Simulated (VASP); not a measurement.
A run of VASP 6.6.1:

The input INCAR:

```
PREC     = Accurate       # precision mode
ENCUT    = 520            # plane-wave cutoff, eV
EDIFF    = 1E-6           # SCF threshold, eV
ISMEAR   = -1             # smearing method
SIGMA    = 0.02           # smearing width, eV
LREAL    = False          # projectors in reciprocal space
LASPH    = True           # aspherical terms in the spheres
NELM     = 60             # most SCF steps
ALGO     = Normal         # electronic algorithm
ISIF     = 2              # what is computed and relaxed
LWAVE    = False          # write WAVECAR
LCHARG   = False          # write CHGCAR
NBANDS   = 35             # bands
```

File KPOINTS:

```
regular mesh
0
Gamma
  8 8 8
```

POSCAR

```
PbO2
1.0
   -2.0917150739      2.0917150739      5.3689477188
    2.0917150739     -2.0917150739      5.3689477188
    2.0917150739      2.0917150739     -5.3689477188
Pb O
2 4
Direct
    0.7500000000      0.2500000000      0.5000000000
    0.0000000000      0.0000000000      0.0000000000
    0.5486997283      0.0486997283      0.5000000000
    0.7986997283      0.7986997283      0.0000000000
    0.2013002717      0.2013002717      0.0000000000
    0.9513002717      0.4513002717      0.5000000000
```

Potentials or basis: VASP PAW LDA potentials, release 64 (Pb_d, O).

The run is started by

```console
$ cat potpaw_LDA.64/Pb_d/POTCAR potpaw_LDA.64/O/POTCAR > POTCAR
$ mpirun -np 1 vasp_std > vasp.out
```

Hardware: 1 thread of Oxide Virtual Turin-like Processor (shared host).

Problem. Estimate the wall time of this run.

Solution. Wall time 6.9 min on 1 thread of Oxide Virtual Turin-like Processor (shared host), peak memory 0.32 GiB. Counts: scf iterations 14, k points 59.
